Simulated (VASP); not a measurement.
HfB3N: relaxation of cell and atoms with PBE

Crystal: HfB3N.

```
Hf B N
1.0
     3.46388    0.00000    0.00000
    -1.73194    2.99981    0.00000
     0.00000    0.00000    5.03390
Hf B N
1 3 1
Cartesian
  1.7319 0.9999 2.5169
  1.7319 0.9999 4.2622
  1.7319 0.9999 0.7717
  0.0000 1.9999 2.5169
  0.0000 1.9999 0.0000
```

The cell was generated, and may not be a known phase.

| Item | Value |
| --- | --- |
| Program | VASP 6.6.1 |
| Task | relaxation of cell and atoms |
| Functional | PBE |
| Potentials or basis | VASP PAW PBE potentials, release 64 (Hf_pv, B, N) |
| Cutoff | 600 eV |
| k mesh | 5 × 5 × 3 |
| Occupations | gaussian, width 0.2 eV |
| Spin | no spin polarisation |
| Dipole correction | no |
| Further INCAR settings | ALGO = Normal; EDIFF = 1e-07; IBRION = 2; EDIFFG = -0.08; NSW = 36; ISIF = 3 |

```yaml
Relaxed_volume: 15.18 Å³/atom
Relaxed_cell: a = 3.694 Å, b = 3.694 Å, c = 6.421 Å, α = 90.00°, β = 90.00°, γ = 120.00°
Space_group_after_relaxing_to_0.1_Å: P-6m2 (No. 187)
Energy_gained_by_relaxing: 1324.4 meV/atom
Ionic_steps: 11
Pressure_after_relaxing: 0.2 GPa
Largest_force_after_relaxing: 0.020 eV/Å
Band_gap_on_the_k_mesh: zero (bands 12 and 13 overlap by 0.29 eV)
```

Forces in eV/Å, atoms in the order of the input:
```
Hf   0.000  0.000  0.000
B    0.000  0.000  0.020
B    0.000  0.000 -0.020
B    0.000  0.000  0.000
N    0.000  0.000  0.000
```

Stress tensor (GPa, compression positive):
```
 0.44  0.00  0.00
 0.00  0.44  0.00
 0.00  0.00 -0.22
```

Step by step:
```
step  energy change (eV)  largest force (eV/Å)  pressure (GPa)  volume (Å³)
   1              0.0000                7.8996           59.96        52.31
   2              2.4544               48.3488           20.28        86.43
   3             -4.4172               14.6124           28.35        65.54
   4             -5.8438                0.7811          -11.74        88.64
   5             -6.5266                1.6974           -1.73        78.28
   6             -6.5283                1.8449           -1.26        77.94
   7             -6.5284                1.9595           -0.89        77.68
   8             -6.5985                1.1261            1.05        75.69
   9             -6.6054                0.7232            2.08        74.80
  10             -6.6210                0.1368            0.63        75.64
  11             -6.6218                0.0196            0.22        75.89
```

Final structure:
```cif
data_structure
_symmetry_space_group_name_H-M 'P 1'
_symmetry_Int_Tables_number 1
_cell_length_a 3.6942
_cell_length_b 3.6942
_cell_length_c 6.4211
_cell_angle_alpha 90.000
_cell_angle_beta 90.000
_cell_angle_gamma 120.000
_cell_volume 75.89
loop_
_atom_site_label
_atom_site_type_symbol
_atom_site_fract_x
_atom_site_fract_y
_atom_site_fract_z
_atom_site_occupancy
Hf1 Hf 0.66667 0.33333 0.50000 1
B1 B 0.66667 0.33333 0.87645 1
B2 B 0.66667 0.33333 0.12355 1
B3 B 0.33333 0.66667 0.50000 1
N1 N 0.33333 0.66667 0.00000 1
```

Levels at points of the mesh, in eV from the Fermi level:
| k point | band 10 | band 11 | band 12 | band 13 | band 14 | band 15 |
| --- | --- | --- | --- | --- | --- | --- |
| (0.00, 0.00, 0.00) | -2.02 | -1.81 | -1.81 | 0.91 | 2.61 | 2.85 |

Wall time 3.3 min on 1 thread of Intel Xeon 8481C (shared host), peak memory 0.18 GiB.

Caveat: the k points lie up to 0.39 Å⁻¹ apart in the final cell; the volume moved by over 15 % at a fixed basis, so the end points are rough; spin-orbit coupling is left out, which moves the levels of the heavy elements.
